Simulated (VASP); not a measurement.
Write the native input for VASP 6.6.1 that does the following.

```yaml
Task: single point
Functional: PBEsol
Dispersion: D4
Potentials_or_basis: VASP PAW PBE potentials, release 64 (O, Zr_sv, C)
Cutoff: 520 eV
k_mesh: 12 × 12 × 1
Occupations: gaussian, width 0.03 eV
Spin: no spin polarisation
Dipole_correction: yes
Further_INCAR_settings: ALGO = Normal; EDIFF = 1e-06; NBANDS = 28; NELMDL = -8
```

The structure of Zr2CO2 lies in POSCAR:

```
Zr2CO2
1.0
    3.2724961667      0.0000000000      0.0000000000
   -1.6362480833      2.8340648141      0.0000000000
    0.0000000000      0.0000000000     33.0000000016
O Zr C
2 2 1
Direct
    0.6666666667      0.3333333333      0.2121632323
    0.3333333333      0.6666666667      0.3514731313
    0.3333333333      0.6666666667      0.2397991734
    0.6666666667      0.3333333333      0.3238371902
    0.0000000000      0.0000000000      0.2818181818
```

The input as run:

INCAR

```
SYSTEM = Zr2CO2
PREC = Accurate
ENCUT = 520
EDIFF = 1E-6
ISMEAR = 0
SIGMA = 0.03
LREAL = .False.
LASPH = .True.
NELM = 120
ALGO = Normal
ISIF = 2
LWAVE = .False.
LCHARG = .False.
LDIPOL = .True.
IDIPOL = 3
DIPOL = 0.5 0.5 0.282
GGA = PS
IVDW = 13
NBANDS = 28
GGA_COMPAT = .False.
NELMDL = -8
```

KPOINTS

```
regular mesh
0
Gamma
  12 12 1
  0 0 0
```

Potentials or basis: VASP PAW PBE potentials, release 64 (O, Zr_sv, C).

Launch:

```console
$ cat potpaw_PBE.64/O/POTCAR potpaw_PBE.64/Zr_sv/POTCAR potpaw_PBE.64/C/POTCAR > POTCAR
$ mpirun -np 1 vasp_std > vasp.out
```

Results of the run:

```json
{"Largest force": "0.031 eV/Å", "Band gap on the k mesh": "0.92 eV (least direct gap 1.84 eV)", "Dispersion energy per atom": "-0.084 eV"}
```

Caveat: the PAW data sets were made with another functional, which shifts forces and pressure a little.

Wall time 5.9 min on 1 thread of Intel Xeon 8481C, on a shared host, peak memory 0.44 GiB.
